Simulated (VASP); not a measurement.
Here is a VASP 6.6.1 calculation.

The input INCAR:

```
SYSTEM = CuO
PREC = Accurate
ENCUT = 820
EDIFF = 1E-6
ISMEAR = 0
SIGMA = 0.05
LREAL = .False.
LASPH = .True.
NELM = 200
ALGO = Normal
ISIF = 2
LWAVE = .False.
LCHARG = .False.
ISPIN = 2
MAGMOM = 0 0 0 0
LORBIT = 11
LMAXMIX = 4
GGA = PS
NBANDS = 37
GGA_COMPAT = .False.
```

Contents of KPOINTS:

```
regular mesh
0
Gamma
  7 7 4
  0 0 0
```

The input POSCAR:

```
CuO
1.0
    2.3446497600     -1.7133998200      0.0000000000
    2.3446497600      1.7133998200      0.0000000000
   -0.8605499100      0.0000000000      5.0594394800
Cu O
2 2
Direct
    0.0032000000      0.4968000000      0.0000000000
    0.4968000000      0.0032000000      0.5000000000
    0.5714000000      0.4056000000      0.2537000000
    0.4056000000      0.5714000000      0.7537000000
```

Potentials or basis: VASP PAW PBE potentials, release 64 (Cu_sv_GW, O).

Command:

```console
$ cat potpaw_PBE.64/Cu_sv_GW/POTCAR potpaw_PBE.64/O/POTCAR > POTCAR
$ mpirun -np 1 vasp_std > vasp.out
```

Task: What does it give for the largest force?

Result: 0.764 eV/Å.

Task: Estimate the pressure.

Result: -3.1 GPa.

Stress tensor (GPa, compression positive):
```
-3.64  0.00 -1.01
 0.00 -0.89  0.00
-1.01  0.00 -4.85
```

Caveat: the cell stands under tension; the PAW data sets were made with another functional, which shifts forces and pressure a little.

Timing: the PBEsol single point behind this (4 atoms in its input) took 6.6 min of wall time on one MPI rank of Intel Xeon Platinum 8375C (Ice Lake). The host was shared, so the time is rough.
